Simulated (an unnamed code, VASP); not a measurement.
Cd: VASP beside the unnamed code

The input INCAR:

```
SYSTEM = Cd
ALGO = Normal
EDIFF = 1E-8
ENCUT = 520
GGA = PS
ISIF = 2
ISMEAR = -1
LASPH = .TRUE.
LCHARG = .FALSE.
LEFG = .TRUE.
LREAL = .FALSE.
LWAVE = .FALSE.
NBANDS = 19
NELM = 100
PREC = Accurate
SIGMA = 0.05
```

File KPOINTS:

```
k-points
0
G
  16 16 7
  0 0 0
```

File POSCAR:

```
Cd
1.0
    2.9788725081      0.0297887251      0.0297887251
   -1.4636384613      2.5648849041      0.0109034301
    0.0561765000      0.0561765000      5.6176500000
Cd
2
Direct
    0.3333333333      0.6666666667      0.2500000000
    0.6666666667      0.3333333333      0.7500000000
```

Input for the unnamed code:

```yaml
crystal:
  lattice:
    - [2.9788725081, 0.0297887251, 0.0297887251]
    - [-1.4636384613, 2.5648849041, 0.0109034301]
    - [0.0561765, 0.0561765, 5.61765]
  atoms:
    - { symbol: Cd, position: [0.3333333333, 0.6666666667, 0.25] }
    - { symbol: Cd, position: [0.6666666667, 0.3333333333, 0.75] }
kpoints:
  mp_grid: { grid: [16, 16, 7] }
scf:
  occupations: { method: fermi_dirac, width: 0.05 }
hamiltonian:
  xc: pbesol
  pseudopotentials: { kind: all_electron, datasets: crystal }
output:
  forces: true
  stress: true
  eigenvalues: true
  efg: { contact_densities: true }
```

Change from the starting cell: equal xy, yz and zx shear strains of +2 %, crystal datasets.

Alike in both runs: task electric field gradients; functional PBEsol; k mesh 16 × 16 × 7; occupations fermi-dirac, width 0.05 eV; no spin polarisation.

|  | VASP | unnamed code |
| --- | --- | --- |
| version | VASP 6.6.1 | unnamed code |
| potentials or method | VASP PAW PBE potentials, release 64 (Cd), cutoff 520 eV | all-electron PAW with datasets made for the crystal, scalar-relativistic |

|  | VASP | unnamed code | unnamed code less VASP |
| --- | --- | --- | --- |
| pressure (GPa) | -1.1 | -1.4 | -0.34 |
| traceless stress, the component that is largest in VASP (GPa) | -0.57 | -0.55 | +0.012 |
| rms of the force components (eV/Å) | 0.007 | 0.007 | 0.0000 |
| size of Vzz on the site where it differs most (V/Å²) | 80.3 | 75.2 | -5.02 |

VASP's potentials were made for PBE, not for PBEsol. Atom by atom the forces differ by 0.000 eV/Å (rms over components). The unnamed code ran all-electron here, and VASP with PAW potentials.

Time and hardware:

- unnamed code: 64 s of wall time on 1 thread of an Intel Xeon Platinum 8488C (Sapphire Rapids), started by `dft run input.yaml --threads 1 --pin off --max-ram 3072MiB --backend cpu --events-out ev --progress --plain --runs-dir out`.

Each time is that of a single run on a host shared with other jobs, which can slow it. A time includes anything else that the run computed. The unnamed code was a development build. These times show the scale of the cost.
